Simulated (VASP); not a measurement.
# SiSbSe (P4/nmm) in VASP: further runs

Runs on SiSbSe. Level: PBE. Tasks: single point.

Everything below comes from runs of VASP 6.6.1. Logs are shortened: lines on timing, memory, paths and dates and some standing lists are left out, and cuts for length are marked.

## 1. The cell of the first run

It takes space group P4/nmm (No. 129, tetragonal). Conventional cell: a = 3.711 Å, b = 3.711 Å, c = 10.048 Å, α = 90.00°, β = 90.00°, γ = 90.00°. Within 3.5 Å of Si (site symmetry -4m2) lie 4 Si at 2.62 Å and 4 Sb at 3.08 Å. Within 4.0 Å of Sb (site symmetry 4mm) lie 5 Se at 2.88 to 3.94 Å and 4 Si at 3.08 Å and 4 Sb at 3.71 Å. Se (site symmetry 4mm) has 5 Sb at 2.88 to 3.94 Å and 8 Se at 3.71 to 3.81 Å and 4 Si at 4.09 Å within 4.1 Å.

The cell was generated, and may not be a known phase.

## 2. Single point, PBE

The input, INCAR:

```
ALGO = Normal ; EDIFF = 1E-6
ENCUT = 500 ; GGA = PE
GGA_COMPAT = F ; ISIF = 2
ISMEAR = 0 ; LASPH = T
LCHARG = F ; LREAL = F
LWAVE = F ; NBANDS = 24
NELM = 120 ; PREC = Accurate
SIGMA = 0.2
```

The input, KPOINTS:

```
k-points
0
Gamma
  4 4 2
```

The input, POSCAR:

```
SiSbSe
1.0
    3.7106184139      0.0000000000      0.0000000000
    0.0000000000      3.7106184139      0.0000000000
    0.0000000000      0.0000000000     10.0476665145
Si Sb Se
2 2 2
Direct
    0.0000000000      0.0000000000      0.0000000000
    0.5000000000      0.5000000000      0.0000000000
    0.0000000000      0.5000000000      0.2449558013
    0.5000000000      0.0000000000      0.7550441987
    0.0000000000      0.5000000000      0.6374652770
    0.5000000000      0.0000000000      0.3625347230
```

Potentials or basis: VASP PAW PBE potentials, release 64 (Si, Sb, Se).

Launch:

```bash
$ cat potpaw_PBE.64/Si/POTCAR potpaw_PBE.64/Sb/POTCAR potpaw_PBE.64/Se/POTCAR > POTCAR
$ mpirun -np 1 vasp_std > vasp.out
```

OUTCAR:

```text
EDIFF = 1E-6
   ENCUT = 500
   GGA = PE
   ISIF = 2
   ISMEAR = 0
   LASPH = T
   LREAL = F
   NELM = 120
   PREC = Accurate

 ion  position               nearest neighbor table
   1  0.000  0.000  0.000-   2 2.62   2 2.62   2 2.62   2 2.62   3 3.08   4 3.08   4 3.08   3 3.08

   2  0.500  0.500  0.000-   1 2.62   1 2.62   1 2.62   1 2.62   4 3.08   4 3.08   3 3.08   3 3.08

   3  0.000  0.500  0.245-   6 2.88   6 2.88   6 2.88   6 2.88   2 3.08   2 3.08   1 3.08   1 3.08

   4  0.500  0.000  0.755-   5 2.88   5 2.88   5 2.88   5 2.88   2 3.08   1 3.08   1 3.08   2 3.08

   5  0.000  0.500  0.637-   4 2.88   4 2.88   4 2.88   4 2.88
   6  0.500  0.000  0.363-   3 2.88   3 2.88   3 2.88   3 2.88

  LATTYP: Found a simple tetragonal cell.
 ALAT       =     3.7106184139
 C/A-ratio  =     2.7078145456

  Lattice vectors:

 A1 = (   3.7106184139,   0.0000000000,   0.0000000000)
 A2 = (   0.0000000000,   3.7106184139,   0.0000000000)
 A3 = (   0.0000000000,   0.0000000000,  10.0476665145)

Analysis of symmetry for initial positions (statically):
=====================================================================
 Subroutine PRICEL returns:
 Original cell was already a primitive cell.

 Routine SETGRP: Setting up the symmetry group for a
 simple tetragonal supercell.

 Subroutine GETGRP returns: Found 16 space group operations
 (whereof  8 operations were pure point group operations)
 out of a pool of 16 trial point group operations.

The static configuration has the point symmetry D_2d.
 The point group associated with its full space group is D_4h.

Analysis of symmetry for dynamics (positions and initial velocities):
=====================================================================
 Subroutine PRICEL returns:
 Original cell was already a primitive cell.

 Routine SETGRP: Setting up the symmetry group for a
 simple tetragonal supercell.

 Subroutine GETGRP returns: Found 16 space group operations
 (whereof  8 operations were pure point group operations)
 out of a pool of 16 trial point group operations.

The dynamic configuration has the point symmetry D_2d.
 The point group associated with its full space group is D_4h.

 Subroutine INISYM returns: Found 16 space group operations
 (whereof  8 operations are pure point group operations),
 and found     1 'primitive' translations

----------------------------------------------------------------------------------------

                                     Primitive cell

  volume of cell :     138.3432

  direct lattice vectors                    reciprocal lattice vectors
     3.710618414  0.000000000  0.000000000     0.269496857  0.000000000  0.000000000
     0.000000000  3.710618414  0.000000000     0.000000000  0.269496857  0.000000000
     0.000000000  0.000000000 10.047666514     0.000000000  0.000000000  0.099525596

  length of vectors
     3.710618414  3.710618414 10.047666514     0.269496857  0.269496857  0.099525596

  position of ions in fractional coordinates (direct lattice)
     0.000000000  0.000000000  0.000000000
     0.500000000  0.500000000  0.000000000
     0.000000000  0.500000000  0.244955801
     0.500000000  0.000000000  0.755044199
     0.000000000  0.500000000  0.637465277
     0.500000000  0.000000000  0.362534723

  ion indices of the primitive-cell ions
   primitive index   ion index
                 1           1
                 2           2
                 3           3
                 4           4
                 5           5
                 6           6

----------------------------------------------------------------------------------------

 KPOINTS: k-points

Automatic generation of k-mesh.
 Grid dimensions read from file:
 generate k-points for:    4    4    2

 Generating k-lattice:

  Cartesian coordinates                     Fractional coordinates (reciprocal lattice)
     0.067374214  0.000000000  0.000000000     0.250000000  0.000000000  0.000000000
     0.000000000  0.067374214  0.000000000     0.000000000  0.250000000  0.000000000
     0.000000000  0.000000000  0.049762798     0.000000000  0.000000000  0.500000000

  Length of vectors
     0.067374214  0.067374214  0.049762798

  Shift w.r.t. Gamma in fractional coordinates (k-lattice)
     0.000000000  0.000000000  0.000000000

 Subroutine IBZKPT returns following result:
 ===========================================

 Found     12 irreducible k-points:

 Following reciprocal coordinates:
            Coordinates               Weight
  0.000000  0.000000  0.000000      1.000000
  0.250000  0.000000  0.000000      4.000000
  0.500000  0.000000  0.000000      2.000000
  0.250000  0.250000  0.000000      4.000000
  0.500000  0.250000  0.000000      4.000000
  0.500000  0.500000  0.000000      1.000000
  0.000000  0.000000  0.500000      1.000000
  0.250000  0.000000  0.500000      4.000000
  0.500000  0.000000  0.500000      2.000000
  0.250000  0.250000  0.500000      4.000000
  0.500000  0.250000  0.500000      4.000000
  0.500000  0.500000  0.500000      1.000000
   k-points           NKPTS =     12   k-points in BZ     NKDIM =     12   number of bands    NBANDS=     24
   number of dos      NEDOS =    301   number of ions     NIONS =      6
   total plane-waves  NPLWV =  62720
   dimension x,y,z NGX =    28 NGY =   28 NGZ =   80
   dimension x,y,z NGXF=    56 NGYF=   56 NGZF=  160
   ions per type =               2   2   2
   NGX,Y,Z   is equivalent  to a cutoff of  12.54, 12.54, 13.24 a.u.
   NGXF,Y,Z  is equivalent  to a cutoff of  25.09, 25.09, 26.47 a.u.
 SYSTEM =  unknown system
   PREC   = accura    normal or accurate (medium, high low for compatibility)
   ISTART =      0    job   : 0-new  1-cont  2-samecut
   ICHARG =      2    charge: 1-file 2-atom 10-const
   ISPIN  =      1    spin polarized calculation?
   LNONCOLLINEAR =      F non collinear calculations
   LSORBIT =      F    spin-orbit coupling
   LASPH  =      T    aspherical Exc in radial PAW
   ENCUT  =  500.0 eV  36.75 Ry    6.06 a.u.   6.77  6.77 18.32*2*pi/ulx,y,z
   NELM   =    120;   NELMIN=  2; NELMDL= -5     # of ELM steps
   EDIFF  = 0.1E-05   stopping-criterion for ELM
   LREAL  =      F    real-space projection
   EDIFFG = 0.1E-04   stopping-criterion for IOM
   NSW    =      0    number of steps for IOM
   IBRION =     -1    ionic relax: 0-MD 1-quasi-New 2-CG
   NFREE  =      0    steps in history (QN), initial steepest desc. (CG)
   ISIF   =      2    stress and relaxation
   ISYM   =      2    0-nonsym 1-usesym 2-fastsym
   POTIM  = 0.5000    time-step for ionic-motion
   TEBEG  =    0.0;   TEEND  =   0.0 temperature during run
   PSTRESS=    0.0 pullay stress
   NELECT =      30.0000    total number of electrons
   NUPDOWN=      -1.0000    fix difference up-down
   EMIN   =  10.00;   EMAX   =-10.00  energy-range for DOS
   EFERMI =   0.00;   METHOD = LEGACY
   ISMEAR =     0;   SIGMA  =   0.20  broadening in eV -4-tet -1-fermi 0-gaus
   EFERMI_NEDOS =   21; number of points for ismear=-14 and -15
   IALGO  =     38    algorithm
   IMIX   =      4    mixing-type and parameters
     AMIX     =   0.40;   BMIX     =  1.00
     AMIX_MAG =   1.60;   BMIX_MAG =  1.00
  volume/ion in A,a.u.               =      23.06       155.60
  Fermi-wavevector in a.u.,A,eV,Ry     =   0.983549  1.858638 13.161848  0.967369
  Thomas-Fermi vector in A             =   2.114715
   LORBIT       =      0    0 simple, 1 ext, 2 COOP (PROOUT), +10 PAW based schemes
   GGA     = PE    functional components
   LHFCALC =     F    Hartree Fock is set to
   AEXX    =    0.0000 exact exchange contribution
   IVDW    =     0    specifies the selected vdW correction
   LEPSILON=     F    determine dielectric tensor
   LRPA    =     F    only Hartree local field effects (RPA)
 non-spin polarized calculation
 Gauss-broadening in eV      SIGMA  =   0.20
  energy-cutoff  :      500.00
  volume of cell :      138.34
 maximum number of plane-waves:      3560
 NGX is ok and might be reduce to    28
   NGX = 13   NGY = 13   NGZ = 37

 number of electron      29.9999999 magnetization

 Free energy of the ion-electron system (eV)
  ---------------------------------------------------
  ext. energy  EPLUGINS =         0.00000000
  ---------------------------------------------------
  free energy    TOTEN  =       -24.89942462 eV

  energy without entropy =      -24.83325191  energy(sigma->0) =      -24.86633826

 E-fermi :   6.4148     XC(G=0):  -9.9332

 val. band max:        6.2436789313   @ k =   0.5000   0.5000   0.0000
 cond. band min:       6.4512730388   @ k =   0.5000   0.0000   0.5000
 fundamental gap:      0.2075941076
 Fermi energy:         6.4148126002

 k-point     1 :       0.0000    0.0000    0.0000
  band No.  band energies     occupation
      1      -7.9146      2.00000
      2      -7.4981      2.00000
      3      -5.1841      2.00000
      4      -2.4494      2.00000
      5      -0.9143      2.00000
      6       3.1881      2.00000
[... 16 lines left out ...]
     23      10.6939      0.00000
     24      10.7488      0.00000

 k-point     2 :       0.2500    0.0000    0.0000
  band No.  band energies     occupation
      1      -7.4095      2.00000
      2      -7.0395      2.00000
      3      -4.6829      2.00000
      4      -2.9124      2.00000
      5      -1.4484      2.00000
      6       0.8120      2.00000
[... 16 lines left out ...]
     23      10.9813      0.00000
     24      11.5744      0.00000

 k-point     3 :       0.5000    0.0000    0.0000
  band No.  band energies     occupation
      1      -6.4895      2.00000
      2      -6.4895      2.00000
      3      -4.0162      2.00000
      4      -4.0162      2.00000
      5      -1.7448      2.00000
      6      -1.7448      2.00000
[... 16 lines left out ...]
     23      10.6475      0.00000
     24      10.6475      0.00000

 k-point     4 :       0.2500    0.2500    0.0000
  band No.  band energies     occupation
      1      -6.9542      2.00000
      2      -6.6373      2.00000
      3      -4.1975      2.00000
      4      -2.8943      2.00000
      5      -1.3812      2.00000
      6       0.5383      2.00000
[... 16 lines left out ...]
     23      11.7209      0.00000
     24      12.1523      0.00000

 k-point     5 :       0.5000    0.2500    0.0000
  band No.  band energies     occupation
      1      -6.1977      2.00000
      2      -6.1977      2.00000
      3      -3.4165      2.00000
      4      -3.4165      2.00000
      5      -1.1876      2.00000
      6      -1.1876      2.00000
[... 16 lines left out ...]
     23      12.8467      0.00000
     24      12.8467      0.00000

 k-point     6 :       0.5000    0.5000    0.0000
  band No.  band energies     occupation
      1      -5.8497      2.00000
      2      -5.8497      2.00000
      3      -2.2776      2.00000
      4      -2.2776      2.00000
      5      -0.7576      2.00000
      6      -0.7576      2.00000
[... 16 lines left out ...]
     23      12.6334      0.00000
     24      12.6334      0.00000

 k-point     7 :       0.0000    0.0000    0.5000
  band No.  band energies     occupation
      1      -7.8488      2.00000
      2      -7.5957      2.00000
      3      -5.0751      2.00000
      4      -2.6703      2.00000
      5      -0.7720      2.00000
      6       3.4131      2.00000
[... 16 lines left out ...]
     23      11.1748      0.00000
     24      11.4951      0.00000

 k-point     8 :       0.2500    0.0000    0.5000
  band No.  band energies     occupation
      1      -7.3590      2.00000
      2      -7.1107      2.00000
      3      -4.6298      2.00000
      4      -2.8658      2.00000
      5      -1.6206      2.00000
      6       0.7146      2.00000
[... 16 lines left out ...]
     23      11.1979      0.00000
     24      11.4818      0.00000

 k-point     9 :       0.5000    0.0000    0.5000
  band No.  band energies     occupation
      1      -6.4879      2.00000
      2      -6.4879      2.00000
      3      -4.0372      2.00000
      4      -4.0372      2.00000
      5      -1.6596      2.00000
      6      -1.6596      2.00000
[... 16 lines left out ...]
     23      10.4142      0.00000
     24      10.4142      0.00000

 k-point    10 :       0.2500    0.2500    0.5000
  band No.  band energies     occupation
      1      -6.9183      2.00000
      2      -6.6847      2.00000
      3      -4.1946      2.00000
      4      -2.7842      2.00000
      5      -1.5341      2.00000
      6       0.5689      2.00000
[... 16 lines left out ...]
     23      11.0523      0.00000
     24      11.9681      0.00000

 k-point    11 :       0.5000    0.2500    0.5000
  band No.  band energies     occupation
      1      -6.1967      2.00000
      2      -6.1967      2.00000
      3      -3.4323      2.00000
      4      -3.4323      2.00000
      5      -1.1248      2.00000
      6      -1.1248      2.00000
[... 16 lines left out ...]
     23      12.8592      0.00000
     24      12.8592      0.00000

 k-point    12 :       0.5000    0.5000    0.5000
  band No.  band energies     occupation
      1      -5.8495      2.00000
      2      -5.8495      2.00000
      3      -2.2826      2.00000
      4      -2.2826      2.00000
      5      -0.7301      2.00000
      6      -0.7301      2.00000
[... 16 lines left out ...]
     23      11.5351      0.00000
     24      11.5351      0.00000

------------------------ aborting loop because EDIFF is reached ----------------------------------------

  FORCE on cell =-STRESS in cart. coord.  units (eV):
  Direction    XX          YY          ZZ          XY          YZ          ZX
  --------------------------------------------------------------------------------------
  -------------------------------------------------------------------------------------
  Total       -0.0924651     -0.0924651     -0.0196565      0.0000000      0.0000000      0.0000000
  in kB       -1.0708549     -1.0708549     -0.2276458      0.0000000      0.0000000      0.0000000
  external PRESSURE =      -0.7897852 kB  Pullay stress =       0.0000000 kB

 VOLUME and BASIS-vectors are now :
 -----------------------------------------------------------------------------
  energy-cutoff  :      500.00
  volume of cell :      138.34
      direct lattice vectors                 reciprocal lattice vectors
     3.710618414  0.000000000  0.000000000     0.269496857  0.000000000  0.000000000
     0.000000000  3.710618414  0.000000000     0.000000000  0.269496857  0.000000000
     0.000000000  0.000000000 10.047666514     0.000000000  0.000000000  0.099525596

 POSITION                                       TOTAL-FORCE (eV/Angst)
 -----------------------------------------------------------------------------------
      0.00000      0.00000      0.00000        -0.000000      0.000000     -0.000000
      1.85531      1.85531      0.00000         0.000000     -0.000000     -0.000000
      0.00000      1.85531      2.46123        -0.000000      0.000000      0.048732
      1.85531      0.00000      7.58643         0.000000      0.000000     -0.048732
      0.00000      1.85531      6.40504         0.000000     -0.000000      0.035985
      1.85531      0.00000      3.64263        -0.000000      0.000000     -0.035985
 -----------------------------------------------------------------------------------
    total drift:                               -0.000000      0.000000      0.000000

  FREE ENERGIE OF THE ION-ELECTRON SYSTEM (eV)
  ---------------------------------------------------
  free  energy   TOTEN  =       -24.8994246155 eV

  energy  without entropy=      -24.8332519133  energy(sigma->0) =      -24.86633826
```

Run time: 60 s. Hardware: 1 thread of Intel Xeon 8481C, shared host; peak memory 0.26 GiB.

What came out:

* Free energy: -24.8994 eV
* Pressure: -0.1 GPa
* Largest force: 0.049 eV/Å
* Band gap on the k mesh: zero (bands 15 and 16 overlap by 2.47 eV)

Forces in eV/Å, atoms in the order of the input:
```
Si   0.000  0.000  0.000
Si   0.000  0.000  0.000
Sb   0.000  0.000  0.049
Sb   0.000  0.000 -0.049
Se   0.000  0.000  0.036
Se   0.000  0.000 -0.036
```

Levels at points of the mesh, in eV from the Fermi level:
```csv
k point,band 11,band 12,band 13,band 14,band 15,band 16,band 17,band 18,band 19,band 20
"(0.00, 0.00, 0.00)",-2.41,-1.68,-1.56,-1.56,-0.46,0.74,2.03,2.37,2.99,2.99
"(0.50, 0.00, 0.00)",-1.06,-1.06,0.06,0.06,0.53,0.53,1.60,1.60,1.98,1.98
"(0.50, 0.50, 0.00)",-4.91,-4.91,-1.72,-1.72,-0.80,-0.80,-0.17,-0.17,1.32,1.32
"(0.00, 0.00, 0.50)",-2.57,-1.68,-1.39,-1.39,-0.41,0.10,1.86,2.33,2.67,2.67
"(0.50, 0.00, 0.50)",-1.05,-1.05,-0.29,-0.29,0.04,0.04,1.75,1.75,2.02,2.02
"(0.50, 0.50, 0.50)",-4.73,-4.73,-2.13,-2.13,-1.28,-1.28,0.44,0.44,2.41,2.41
```

Caveat: the k points lie up to 0.42 Å⁻¹ apart, too coarse for converged energies and pressures of a metal; spin-orbit coupling is left out, which moves the levels of the heavy elements.

## 3. Single point, PBE

This run uses another cell than the first one, of 23.90 Å³/atom.

The input, INCAR:

```
  PREC = Accurate
  ENCUT = 500
  EDIFF = 1E-6
  ISMEAR = 0
  SIGMA = 0.2
  LREAL = F
  LASPH = T
  NELM = 120
  ALGO = Normal
  ISIF = 2
  LWAVE = F
  LCHARG = F
  GGA = PE
  NBANDS = 24
  GGA_COMPAT = F
```

The input, KPOINTS:

```
Automatic mesh
0
Gamma
  4 4 2
```

The input, POSCAR:

```
SiSbSe
1.0
    4.2719850510      0.0000000000      0.0000000000
    0.0000000000      4.2719850510      0.0000000000
    0.0000000000      0.0000000000      7.8568739127
Si Sb Se
2 2 2
Direct
    0.0000000000      0.0000000000      0.5000000000
    0.5000000000      0.5000000000      0.5000000000
    0.5000000000      0.0000000000      0.7437118215
    0.0000000000      0.5000000000      0.2562881785
    0.5000000000      0.0000000000      0.2082351055
    0.0000000000      0.5000000000      0.7917648945
```

Potentials or basis: VASP PAW PBE potentials, release 64 (Si, Sb, Se).

Launch:

```bash
$ cat potpaw_PBE.64/Si/POTCAR potpaw_PBE.64/Sb/POTCAR potpaw_PBE.64/Se/POTCAR > POTCAR
$ mpirun -np 1 vasp_std > vasp.out
```

Wall time 38 s (1 thread of Intel Xeon 8481C, shared host); peak memory 0.26 GiB.

It converged, with:

```
Free energy            : -24.3020 eV
Pressure               : 0.4 GPa
Largest force          : 0.048 eV/Å
Band gap on the k mesh : zero (bands 15 and 16 overlap by 2.41 eV)
```

Forces in eV/Å, atoms in the order of the input:
```
Si   0.000  0.000  0.000
Si   0.000  0.000  0.000
Sb   0.000  0.000  0.020
Sb   0.000  0.000 -0.020
Se   0.000  0.000  0.048
Se   0.000  0.000 -0.048
```

Stress tensor (GPa, compression positive):
```
0.28 0.00 0.00
0.00 0.28 0.00
0.00 0.00 0.52
```

Levels at points of the mesh, in eV from the Fermi level:
```tsv
k point	band 13	band 14	band 15	band 16	band 17	band 18
(0.00, 0.00, 0.00)	-1.22	-0.67	-0.67	0.20	1.57	1.57
(0.50, 0.00, 0.00)	-1.35	-1.35	-1.01	-1.01	1.34	1.34
(0.50, 0.50, 0.00)	-0.54	-0.54	1.33	1.33	2.30	2.30
(0.00, 0.00, 0.50)	-0.41	-0.41	-0.23	0.15	1.64	1.64
(0.50, 0.00, 0.50)	-1.54	-1.54	-1.08	-1.08	1.41	1.41
(0.50, 0.50, 0.50)	-2.05	-2.05	0.68	0.68	3.99	3.99
```

Caveat: the k points lie up to 0.40 Å⁻¹ apart, too coarse for converged energies and pressures of a metal; spin-orbit coupling is left out, which moves the levels of the heavy elements; this functional lacks dispersion, which binds layers or chains, so the pressure and a relaxed spacing across them are unreliable.

The gap in the log of VASP goes by the Fermi energy; the results here count the filled bands.